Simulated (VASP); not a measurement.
# Si2N (I4/mmm) in VASP: relaxation of cell and atoms with PBE

Aim: the relaxation of cell and atoms of Si2N with PBE.

All numbers are computed with VASP 6.6.1; they aren't measurements. Logs are shortened: lines on timing, memory, paths and dates and some standing lists are left out, and cuts for length are marked.

### 1 The cell of the first run

Symmetry: I4/mmm, No. 139, tetragonal system. The conventional cell has a = 4.230 Å, b = 4.230 Å, c = 5.325 Å, α = 90.00°, β = 90.00°, γ = 90.00°. Within 3.3 Å of Si (site symmetry -4m2) lie 4 N at 2.50 Å and 6 Si at 2.66 to 2.99 Å. N (site symmetry 4/mmm) has 8 Si at 2.50 Å within 3.3 Å.

The cell was generated, and may not be a known phase.

### 2 Relaxation of cell and atoms, PBE

INCAR reads:

```
PREC     = Accurate       # precision mode
ENCUT    = 600            # plane-wave cutoff, eV
EDIFF    = 1E-7           # SCF threshold, eV
ISMEAR   = 0              # smearing method
SIGMA    = 0.2            # smearing width, eV
LREAL    = False          # projectors in reciprocal space
LASPH    = True           # aspherical terms in the spheres
NELM     = 120            # most SCF steps
ALGO     = Normal         # electronic algorithm
ISIF     = 3              # what is computed and relaxed
LWAVE    = False          # write WAVECAR
LCHARG   = False          # write CHGCAR
GGA      = PE             # functional
IBRION   = 2              # ionic algorithm
NSW      = 36             # ionic steps
EDIFFG   = -0.08          # ionic threshold
GGA_COMPAT= False        
NELMIN   = 4
```

KPOINTS reads:

```
regular mesh
0
Gamma
  7 7 7
```

POSCAR reads:

```
Si2N
1.0
   -2.1149640800      2.1149640800      2.6623571200
    2.1149640800     -2.1149640800      2.6623571200
    2.1149640800      2.1149640800     -2.6623571200
Si N
2 1
Direct
    0.7500000000      0.2500000000      0.5000000000
    0.2500000000      0.7500000000      0.5000000000
    0.0000000000      0.0000000000      0.0000000000
```

Potentials or basis: VASP PAW PBE potentials, release 64 (Si, N).

The run is started by

```console
> cat potpaw_PBE.64/Si/POTCAR potpaw_PBE.64/N/POTCAR > POTCAR
> mpirun -np 1 vasp_std > vasp.out
```

OUTCAR:

```text
PREC = Accurate
   ENCUT = 600
   EDIFF = 1E-7
   ISMEAR = 0
   LREAL = False
   LASPH = True
   NELM = 120
   ISIF = 3
   GGA = PE
   IBRION = 2
   NSW = 36
   EDIFFG = -0.08
   NELMIN = 4

 ion  position               nearest neighbor table
   1  0.750  0.250  0.500-   2 2.66   2 2.66   2 2.99   2 2.99   2 2.99   2 2.99
   2  0.250  0.750  0.500-   1 2.66   1 2.66   1 2.99   1 2.99   1 2.99   1 2.99
   3  0.000  0.000  0.000-

  LATTYP: Found a body centered tetragonal cell.
 ALAT       =     4.2299281600
 C/A-ratio  =     1.2588190718

  Lattice vectors:

 A1 = (  -2.1149640800,   2.1149640800,   2.6623571200)
 A2 = (   2.1149640800,  -2.1149640800,   2.6623571200)
 A3 = (   2.1149640800,   2.1149640800,  -2.6623571200)

Analysis of symmetry for initial positions (statically):
=====================================================================
 Subroutine PRICEL returns:
 Original cell was already a primitive cell.

 Routine SETGRP: Setting up the symmetry group for a
 body centered tetragonal supercell.

 Subroutine GETGRP returns: Found 16 space group operations
 (whereof 16 operations were pure point group operations)
 out of a pool of 16 trial point group operations.

The static configuration has the point symmetry D_4h.

Analysis of symmetry for dynamics (positions and initial velocities):
=====================================================================
 Subroutine PRICEL returns:
 Original cell was already a primitive cell.

 Routine SETGRP: Setting up the symmetry group for a
 body centered tetragonal supercell.

 Subroutine GETGRP returns: Found 16 space group operations
 (whereof 16 operations were pure point group operations)
 out of a pool of 16 trial point group operations.

The dynamic configuration has the point symmetry D_4h.

 Subroutine INISYM returns: Found 16 space group operations
 (whereof 16 operations are pure point group operations),
 and found     1 'primitive' translations

----------------------------------------------------------------------------------------

                                     Primitive cell

  volume of cell :      47.6357

  direct lattice vectors                    reciprocal lattice vectors
    -2.114964080  2.114964080  2.662357120     0.000000000  0.236410634  0.187803505
     2.114964080 -2.114964080  2.662357120     0.236410634  0.000000000  0.187803505
     2.114964080  2.114964080 -2.662357120     0.236410634  0.236410634  0.000000000

  length of vectors
     4.004284150  4.004284150  4.004284150     0.301927383  0.301927383  0.334335126

  position of ions in fractional coordinates (direct lattice)
     0.750000000  0.250000000  0.500000000
     0.250000000  0.750000000  0.500000000
     0.000000000  0.000000000  0.000000000

  ion indices of the primitive-cell ions
   primitive index   ion index
                 1           1
                 2           2
                 3           3

----------------------------------------------------------------------------------------

 KPOINTS: regular mesh

Automatic generation of k-mesh.
 Grid dimensions read from file:
 generate k-points for:    7    7    7

 Generating k-lattice:

  Cartesian coordinates                     Fractional coordinates (reciprocal lattice)
     0.000000000  0.033772948  0.026829072     0.142857143  0.000000000 -0.000000000
     0.033772948  0.000000000  0.026829072     0.000000000  0.142857143 -0.000000000
     0.033772948  0.033772948  0.000000000     0.000000000  0.000000000  0.142857143

  Length of vectors
     0.043132483  0.043132483  0.047762161

  Shift w.r.t. Gamma in fractional coordinates (k-lattice)
     0.000000000  0.000000000  0.000000000

 Subroutine IBZKPT returns following result:
 ===========================================

 Found     40 irreducible k-points:

 Following reciprocal coordinates:
            Coordinates               Weight
  0.000000  0.000000  0.000000      1.000000
  0.142857  0.000000 -0.000000      8.000000
  0.285714  0.000000  0.000000      8.000000
  0.428571  0.000000 -0.000000      8.000000
  0.142857  0.142857 -0.000000      8.000000
  0.285714  0.142857 -0.000000     16.000000
[... 16 lines left out ...]
 -0.142857  0.285714  0.142857      8.000000
 -0.428571  0.428571  0.142857      8.000000
 [... further k-points ...]
   k-points           NKPTS =     40   k-points in BZ     NKDIM =     40   number of bands    NBANDS=     10
   number of dos      NEDOS =    301   number of ions     NIONS =      3
   total plane-waves  NPLWV =  32768
   dimension x,y,z NGX =    32 NGY =   32 NGZ =   32
   dimension x,y,z NGXF=    64 NGYF=   64 NGZF=   64
   ions per type =               2   1
   NGX,Y,Z   is equivalent  to a cutoff of  13.29, 13.29, 13.29 a.u.
   NGXF,Y,Z  is equivalent  to a cutoff of  26.57, 26.57, 26.57 a.u.
 SYSTEM =  unknown system
   PREC   = accura    normal or accurate (medium, high low for compatibility)
   ISTART =      0    job   : 0-new  1-cont  2-samecut
   ICHARG =      2    charge: 1-file 2-atom 10-const
   ISPIN  =      1    spin polarized calculation?
   LNONCOLLINEAR =      F non collinear calculations
   LSORBIT =      F    spin-orbit coupling
   LASPH  =      T    aspherical Exc in radial PAW
   ENCUT  =  600.0 eV  44.10 Ry    6.64 a.u.   8.00  8.00  8.00*2*pi/ulx,y,z
   NELM   =    120;   NELMIN=  4; NELMDL= -5     # of ELM steps
   EDIFF  = 0.1E-06   stopping-criterion for ELM
   LREAL  =      F    real-space projection
   EDIFFG = -.8E-01   stopping-criterion for IOM
   NSW    =     36    number of steps for IOM
   IBRION =      2    ionic relax: 0-MD 1-quasi-New 2-CG
   NFREE  =      1    steps in history (QN), initial steepest desc. (CG)
   ISIF   =      3    stress and relaxation
   ISYM   =      2    0-nonsym 1-usesym 2-fastsym
   POTIM  = 0.5000    time-step for ionic-motion
   TEBEG  =    0.0;   TEEND  =   0.0 temperature during run
   PSTRESS=    0.0 pullay stress
   NELECT =      13.0000    total number of electrons
   NUPDOWN=      -1.0000    fix difference up-down
   EMIN   =  10.00;   EMAX   =-10.00  energy-range for DOS
   EFERMI =   0.00;   METHOD = LEGACY
   ISMEAR =     0;   SIGMA  =   0.20  broadening in eV -4-tet -1-fermi 0-gaus
   EFERMI_NEDOS =   21; number of points for ismear=-14 and -15
   IALGO  =     38    algorithm
   IMIX   =      4    mixing-type and parameters
     AMIX     =   0.40;   BMIX     =  1.00
     AMIX_MAG =   1.60;   BMIX_MAG =  1.00
  volume/ion in A,a.u.               =      15.88       107.15
  Fermi-wavevector in a.u.,A,eV,Ry     =   1.061888  2.006676 15.341999  1.127605
  Thomas-Fermi vector in A             =   2.197319
   LORBIT       =      0    0 simple, 1 ext, 2 COOP (PROOUT), +10 PAW based schemes
   GGA     = PE    functional components
   LHFCALC =     F    Hartree Fock is set to
   AEXX    =    0.0000 exact exchange contribution
   IVDW    =     0    specifies the selected vdW correction
   LEPSILON=     F    determine dielectric tensor
   LRPA    =     F    only Hartree local field effects (RPA)
 conjugate gradient relaxation of ions
 non-spin polarized calculation
 Gauss-broadening in eV      SIGMA  =   0.20
  energy-cutoff  :      600.00
  volume of cell :       47.64
 maximum number of plane-waves:      1610
   NGX = 15   NGY = 15   NGZ = 15

--------------------------------------- Ionic step        1  -------------------------------------------

 number of electron      12.9999999 magnetization

 Free energy of the ion-electron system (eV)
  ---------------------------------------------------
  ext. energy  EPLUGINS =         0.00000000
  ---------------------------------------------------
  free energy    TOTEN  =       -14.66322717 eV

  energy without entropy =      -14.60522808  energy(sigma->0) =      -14.63422763

------------------------ aborting loop because EDIFF is reached ----------------------------------------

  FORCE on cell =-STRESS in cart. coord.  units (eV):
  Direction    XX          YY          ZZ          XY          YZ          ZX
  --------------------------------------------------------------------------------------
  -------------------------------------------------------------------------------------
  Total       -2.6109549     -2.6109549     -4.0630207      0.0000000     -0.0000000      0.0000000
  in kB      -87.8168114    -87.8168114   -136.6555669      0.0000000     -0.0000000      0.0000000
  external PRESSURE =    -104.0963965 kB  Pullay stress =       0.0000000 kB
[... 92 lines left out ...]
  FREE ENERGIE OF THE ION-ELECTRON SYSTEM (eV)
  ---------------------------------------------------
  free  energy   TOTEN  =       -14.9914489780 eV

  energy  without entropy=      -14.9326884645  energy(sigma->0) =      -14.96206872

[... ionic steps 4 to 7 ...]

--------------------------------------- Ionic step        8  -------------------------------------------

 number of electron      12.9999999 magnetization

------------------------ aborting loop because EDIFF is reached ----------------------------------------
[... 69 lines left out ...]
--------------------------------------- Ionic step       10  -------------------------------------------

 number of electron      13.0000000 magnetization

 Free energy of the ion-electron system (eV)
  ---------------------------------------------------
  ext. energy  EPLUGINS =         0.00000000
  ---------------------------------------------------
  free energy    TOTEN  =       -15.01436900 eV

  energy without entropy =      -14.96043964  energy(sigma->0) =      -14.98740432

 E-fermi :   8.2714     XC(G=0): -10.8580

 val. band max:        8.2693138566   @ k =   0.4286   0.0000  -0.0000
 cond. band min:       8.2780619182   @ k =  -0.1429   0.4286   0.1429
 fundamental gap:      0.0087480616
 Fermi energy:         8.2714274476

 k-point     1 :       0.0000    0.0000    0.0000
  band No.  band energies     occupation
      1      -8.5725      2.00000
      2       0.6602      2.00000
      3       3.9648      2.00000
      4       3.9648      2.00000
      5       4.8203      2.00000
      6       5.5931      2.00000
      7       8.6265      0.01204
      8       8.6754      0.00429
      9       8.6754      0.00429
     10      11.5426      0.00000
[... 287 lines left out ...]
 k-point    24 :      -0.4286    0.4286    0.1429
  band No.  band energies     occupation
      1      -6.9721      2.00000
      2      -2.4456      2.00000
      3       1.5237      2.00000
      4       1.8651      2.00000
      5       5.7103      2.00000
      6       6.3417      2.00000
      7       7.0773      2.00000
      8       8.3176      0.74419
      9      11.7752      0.00000
     10      12.5013      0.00000

 [... further k-points ...]

------------------------ aborting loop because EDIFF is reached ----------------------------------------

  FORCE on cell =-STRESS in cart. coord.  units (eV):
  Direction    XX          YY          ZZ          XY          YZ          ZX
  --------------------------------------------------------------------------------------
  -------------------------------------------------------------------------------------
  Total       -0.0779592     -0.0779592     -0.1848999      0.0000000     -0.0000000      0.0000000
  in kB       -3.1029542     -3.1029542     -7.3594429      0.0000000     -0.0000000      0.0000000
  external PRESSURE =      -4.5217838 kB  Pullay stress =       0.0000000 kB
[... 18 lines left out ...]
  FREE ENERGIE OF THE ION-ELECTRON SYSTEM (eV)
  ---------------------------------------------------
  free  energy   TOTEN  =       -15.0143690046 eV

  energy  without entropy=      -14.9604396424  energy(sigma->0) =      -14.98740432

 reached required accuracy - stopping structural energy minimisation
```

It took 2.1 min on 1 thread of Intel Xeon 8481C, shared host; peak memory 0.19 GiB.

What came out:

```
Free energy                           : -15.0144 eV
Relaxed volume                        : 13.42 Å³/atom
Relaxed cell                          : a = 3.754 Å, b = 3.754 Å, c = 3.754 Å, α = 113.20°, β = 113.20°, γ = 102.25°
Space group after relaxing (to 0.1 Å) : I4/mmm (No. 139)
Energy gained by relaxing             : 117.0 meV/atom
Ionic steps                           : 10
Pressure after relaxing               : -0.5 GPa
Band gap on the k mesh                : zero (an odd number of electrons rules out a gap without spin polarisation)
```

Stress tensor (GPa, compression positive):
```
-0.31  0.00  0.00
 0.00 -0.31  0.00
 0.00  0.00 -0.74
```

Step by step:
```
step  energy change (eV)  largest force (eV/Å)  pressure (GPa)  volume (Å³)
   1              0.0000                0.0000          -10.41        47.64
   2             -0.3135                0.0000           -2.35        40.86
   3             -0.3282                0.0000            0.16        39.47
   4             -0.3284                0.0000            0.52        39.30
   5             -0.3408                0.0000            0.50        39.34
   6             -0.3478                0.0000            0.79        39.38
   7             -0.3415                0.0000            2.15        39.41
   8             -0.3489                0.0000            1.02        39.39
   9             -0.3491                0.0000            1.20        39.40
  10             -0.3511                0.0000           -0.45        40.25
```

Final structure:
```xyz
3
Lattice="-2.0666 2.0666 2.3562 2.0666 -2.0666 2.3562 2.0666 2.0666 -2.3562" Properties=species:S:1:pos:R:3 pbc="T T T"
Si    0.0000    2.0666    1.1781
Si    2.0666    0.0000    1.1781
N     0.0000    0.0000    0.0000
```

Levels at points of the mesh, in eV from the Fermi level:
| k point | band 4 | band 5 | band 6 | band 7 | band 8 | band 9 |
| --- | --- | --- | --- | --- | --- | --- |
| (0.00, 0.00, 0.00) | -4.31 | -3.45 | -2.68 | 0.36 | 0.40 | 0.40 |

Caveat: the volume moved by over 15 % at a fixed basis, so the end points are rough; an odd number of electrons without spin polarisation forces a metal; a magnetic or distorted state may lie lower.
